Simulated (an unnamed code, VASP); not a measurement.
# SiC in VASP and in the unnamed code

```
CELL_PARAMETERS angstrom
3.06097 0.00000 0.00000
0.00000 4.32887 0.00000
0.00000 0.00000 19.06100
ATOMIC_POSITIONS crystal
Si 0.25000 0.09032 0.43003
Si 0.75000 0.64068 0.50000
Si 0.25000 0.09032 0.56997
C 0.75000 0.89182 0.41931
C 0.25000 0.39503 0.50000
C 0.75000 0.89182 0.58069
```

Alike in both runs: task single point; functional LDA; k mesh 8 × 6 × 1; occupations fermi-dirac, width 0.02 eV; no spin polarisation.

|  | VASP | unnamed code |
| --- | --- | --- |
| version | VASP 6.6.1 | unnamed code |
| potentials or method | VASP PAW LDA potentials, release 64 (Si, C), cutoff 520 eV | all-electron LAPW, scalar-relativistic |

|  | VASP | unnamed code | unnamed code less VASP |
| --- | --- | --- | --- |
| rms of the force components (eV/Å) | 0.008 | 0.002 | -0.0057 |

LDA's correlation is that of Perdew and Zunger in VASP and of Perdew and Wang (1992) in the unnamed code. The unnamed code ran all-electron here, and VASP with PAW potentials. The unnamed code's warnings: slab cell height set.

Run times:

- unnamed code: 117 s of wall time on 2 threads of an Arm Neoverse V2, started by `dft run input.yaml --threads 2 --pin off --max-ram 4096MiB --backend cpu --events-out ev --progress --plain --runs-dir out`.

Each time is that of a single run on a shared host, so it is rough. A run may also have computed things that aren't shown. The unnamed code was a development build.
